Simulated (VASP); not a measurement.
# NaAg (rocksalt type) (Fm-3m) in VASP: notebook, part 2 of 2

VASP 6.6.1. The steps go on from the part before.

## Step 3: Single point, LDA

This run uses another cell than the first one, of 23.94 Å³/atom.

INCAR reads:

```
SYSTEM = NaAg
PREC = Accurate
ENCUT = 500
EDIFF = 1E-6
ISMEAR = -1
SIGMA = 0.05
LREAL = .FALSE.
LASPH = .TRUE.
NELM = 120
ALGO = Normal
ISIF = 2
LWAVE = .FALSE.
LCHARG = .FALSE.
GGA = CA
NBANDS = 16
GGA_COMPAT = .FALSE.
```

KPOINTS reads:

```
Automatic mesh
0
G
  12 12 12
  0 0 0
```

POSCAR reads:

```
NaAg
1.0
    0.0000000000      2.8822804510      2.8822804510
    2.8822804510      0.0000000000      2.8822804510
    2.8822804510      2.8822804510      0.0000000000
Na Ag
1 1
Direct
    0.0000000000      0.0000000000      0.0000000000
    0.5000000000      0.5000000000      0.5000000000
```

Potentials or basis: VASP PAW LDA potentials, release 64 (Na_pv, Ag).

Command:

```bash
cat potpaw_LDA.64/Na_pv/POTCAR potpaw_LDA.64/Ag/POTCAR > POTCAR
mpirun -np 1 vasp_std > vasp.out
```

OUTCAR:

```text
SYSTEM = NaAg
   PREC = Accurate
   ENCUT = 500
   EDIFF = 1E-6
   ISMEAR = -1
   LREAL = .FALSE.
   LASPH = .TRUE.
   NELM = 120
   ISIF = 2
   GGA = CA

 ion  position               nearest neighbor table
   1  0.000  0.000  0.000-   2 2.88   2 2.88   2 2.88   2 2.88   2 2.88   2 2.88
   2  0.500  0.500  0.500-   1 2.88   1 2.88   1 2.88   1 2.88   1 2.88   1 2.88

  LATTYP: Found a face centered cubic cell.
 ALAT       =     5.7645609020

  Lattice vectors:

 A1 = (   0.0000000000,   2.8822804510,   2.8822804510)
 A2 = (   2.8822804510,   0.0000000000,   2.8822804510)
 A3 = (   2.8822804510,   2.8822804510,   0.0000000000)

Analysis of symmetry for initial positions (statically):
=====================================================================
 Subroutine PRICEL returns:
 Original cell was already a primitive cell.

 Routine SETGRP: Setting up the symmetry group for a
 face centered cubic supercell.

 Subroutine GETGRP returns: Found 48 space group operations
 (whereof 48 operations were pure point group operations)
 out of a pool of 48 trial point group operations.

The static configuration has the point symmetry O_h .

Analysis of symmetry for dynamics (positions and initial velocities):
=====================================================================
 Subroutine PRICEL returns:
 Original cell was already a primitive cell.

 Routine SETGRP: Setting up the symmetry group for a
 face centered cubic supercell.

 Subroutine GETGRP returns: Found 48 space group operations
 (whereof 48 operations were pure point group operations)
 out of a pool of 48 trial point group operations.

The dynamic configuration has the point symmetry O_h .

 Subroutine INISYM returns: Found 48 space group operations
 (whereof 48 operations are pure point group operations),
 and found     1 'primitive' translations

----------------------------------------------------------------------------------------

[... 111 lines left out ...]
     AMIX     =   0.40;   BMIX     =  1.00
     AMIX_MAG =   1.60;   BMIX_MAG =  1.00
  volume/ion in A,a.u.               =      23.94       161.59
  Fermi-wavevector in a.u.,A,eV,Ry     =   1.181461  2.232638 18.991697  1.395850
  Thomas-Fermi vector in A             =   2.317734
   LORBIT       =      0    0 simple, 1 ext, 2 COOP (PROOUT), +10 PAW based schemes
   GGA     = CA    functional components
   LHFCALC =     F    Hartree Fock is set to
   AEXX    =    0.0000 exact exchange contribution
   IVDW    =     0    specifies the selected vdW correction
   LEPSILON=     F    determine dielectric tensor
   LRPA    =     F    only Hartree local field effects (RPA)
 non-spin polarized calculation
  energy-cutoff  :      500.00
  volume of cell :       47.89
 maximum number of plane-waves:      1243
 NGX is ok and might be reduce to    30

 number of electron      17.9999998 magnetization

 Free energy of the ion-electron system (eV)
  ---------------------------------------------------
  ext. energy  EPLUGINS =         0.00000000
  ---------------------------------------------------
  free energy    TOTEN  =        -4.45402369 eV

  energy without entropy =       -4.44973814  energy(sigma->0) =       -4.45188091

 E-fermi :   2.5321     XC(G=0):  -9.3166

 val. band max:        2.5284440828   @ k =   0.5000   0.5000   0.0000
 cond. band min:       2.5625516387   @ k =  -0.4167   0.5000   0.0833
 fundamental gap:      0.0341075559
 Fermi energy:         2.5320866473

 k-point     1 :       0.0000    0.0000    0.0000
  band No.  band energies     occupation
      1     -21.1525      2.00000
      2     -21.1525      2.00000
      3     -21.1525      2.00000
      4      -2.1591      2.00000
      5      -1.5096      2.00000
      6      -1.5096      2.00000
[... 433 lines left out ...]
      3     -21.1575      2.00000
      4      -1.6482      2.00000
      5      -1.5701      2.00000
      6      -1.4877      2.00000
[... 8 lines left out ...]
     15      14.1575      0.00000
     16      15.8481      0.00000

 [... further k-points ...]

------------------------ aborting loop because EDIFF is reached ----------------------------------------

  FORCE on cell =-STRESS in cart. coord.  units (eV):
  Direction    XX          YY          ZZ          XY          YZ          ZX
  --------------------------------------------------------------------------------------
  -------------------------------------------------------------------------------------
  Total        0.0066599      0.0066599      0.0066599      0.0000000     -0.0000000      0.0000000
  in kB        0.2228129      0.2228129      0.2228129      0.0000000     -0.0000000      0.0000000
  external PRESSURE =       0.2228129 kB  Pullay stress =       0.0000000 kB

 VOLUME and BASIS-vectors are now :
 -----------------------------------------------------------------------------
  energy-cutoff  :      500.00
  volume of cell :       47.89
      direct lattice vectors                 reciprocal lattice vectors
     0.000000000  2.882280451  2.882280451    -0.173473751  0.173473751  0.173473751
     2.882280451  0.000000000  2.882280451     0.173473751 -0.173473751  0.173473751
     2.882280451  2.882280451  0.000000000     0.173473751  0.173473751 -0.173473751

 POSITION                                       TOTAL-FORCE (eV/Angst)
 -----------------------------------------------------------------------------------
      0.00000      0.00000      0.00000         0.000000     -0.000000     -0.000000
      2.88228      2.88228      2.88228        -0.000000      0.000000      0.000000
 -----------------------------------------------------------------------------------
    total drift:                                0.000000      0.000000      0.000000

  FREE ENERGIE OF THE ION-ELECTRON SYSTEM (eV)
  ---------------------------------------------------
  free  energy   TOTEN  =        -4.4540236869 eV

  energy  without entropy=       -4.4497381406  energy(sigma->0) =       -4.45188091
```

OSZICAR:

```text
N       E                     dE             d eps       ncg     rms          rms(c)
DAV:   1     0.112177405145E+03    0.11218E+03   -0.88545E+03  2320   0.113E+03
DAV:   2    -0.156018446091E+01   -0.11374E+03   -0.10644E+03  2456   0.284E+02
DAV:   3    -0.456026632489E+01   -0.30001E+01   -0.29960E+01  2896   0.488E+01
DAV:   4    -0.459167345148E+01   -0.31407E-01   -0.31405E-01  2736   0.481E+00
DAV:   5    -0.459248005385E+01   -0.80660E-03   -0.80660E-03  2984   0.721E-01    0.249E+00
DAV:   6    -0.446271748992E+01    0.12976E+00   -0.41858E-01  2752   0.573E+00    0.822E-01
DAV:   7    -0.445726699425E+01    0.54505E-02   -0.66838E-03  2528   0.890E-01    0.427E-01
DAV:   8    -0.445404028029E+01    0.32267E-02   -0.10532E-03  3128   0.345E-01    0.298E-02
DAV:   9    -0.445402601235E+01    0.14268E-04   -0.66692E-05  2768   0.102E-01    0.178E-02
DAV:  10    -0.445402419906E+01    0.18133E-05   -0.39013E-06  2984   0.250E-02    0.591E-03
DAV:  11    -0.445402368693E+01    0.51212E-06   -0.66635E-07  1592   0.134E-02
   1 F= -.44540237E+01 E0= -.44518809E+01  d E =-.428555E-02
```

It took 33 s on 1 thread of Intel Xeon 8481C, shared host; peak memory 0.18 GiB.

Results:

```yaml
Free_energy: -4.4540 eV
Pressure: 0.0 GPa
Band_gap_on_the_k_mesh: zero (bands 9 and 10 overlap by 0.60 eV)
```

The gap in the log of VASP goes by the Fermi energy; the results here count the filled bands.